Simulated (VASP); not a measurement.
Here is a VASP 6.6.1 calculation.

INCAR

```
SYSTEM = Al2O3
PREC = Accurate ; ENCUT = 600
EDIFF = 1E-6 ; ISMEAR = 0
SIGMA = 0.01 ; LREAL = .FALSE.
LASPH = .TRUE. ; NELM = 120
ALGO = Normal ; ISIF = 2
LWAVE = .FALSE. ; LCHARG = .FALSE.
GGA = PE ; NBANDS = 35
GGA_COMPAT = .FALSE.
```

KPOINTS

```
Automatic mesh
0
G
  5 5 5
  0 0 0
```

File POSCAR:

```
Al2O3
1.0
    2.3814034335      1.3749039134      4.3276718026
   -2.3814034335      1.3749039134      4.3276718026
    0.0000000000     -2.7498078267      4.3276718026
Al O
4 6
Direct
    0.3521578681      0.3521578681      0.3521578681
    0.1478421319      0.1478421319      0.1478421319
    0.6478421319      0.6478421319      0.6478421319
    0.8521578681      0.8521578681      0.8521578681
    0.5564664061      0.9435335939      0.2500000000
    0.2500000000      0.5564664061      0.9435335939
    0.9435335939      0.2500000000      0.5564664061
    0.4435335939      0.0564664061      0.7500000000
    0.7500000000      0.4435335939      0.0564664061
    0.0564664061      0.7500000000      0.4435335939
```

Potentials or basis: VASP PAW PBE potentials, release 64 (Al, O).

The run is started by

```sh
$ cat potpaw_PBE.64/Al/POTCAR potpaw_PBE.64/O/POTCAR > POTCAR
$ mpirun -np 1 vasp_std > vasp.out
```

(1) Estimate the pressure.

(2) Estimate the band gap on the k mesh.

(3) Estimate the largest force.

Answers

(1) 6.8 GPa.

(2) 6.21 eV.

(3) 0.012 eV/Å.

Caveat: the cell stands under pressure.

Time and hardware: the PBE single point behind this (10 atoms in its input) took 62 s on one MPI rank of Intel Xeon 8481C. The host was shared with other jobs.
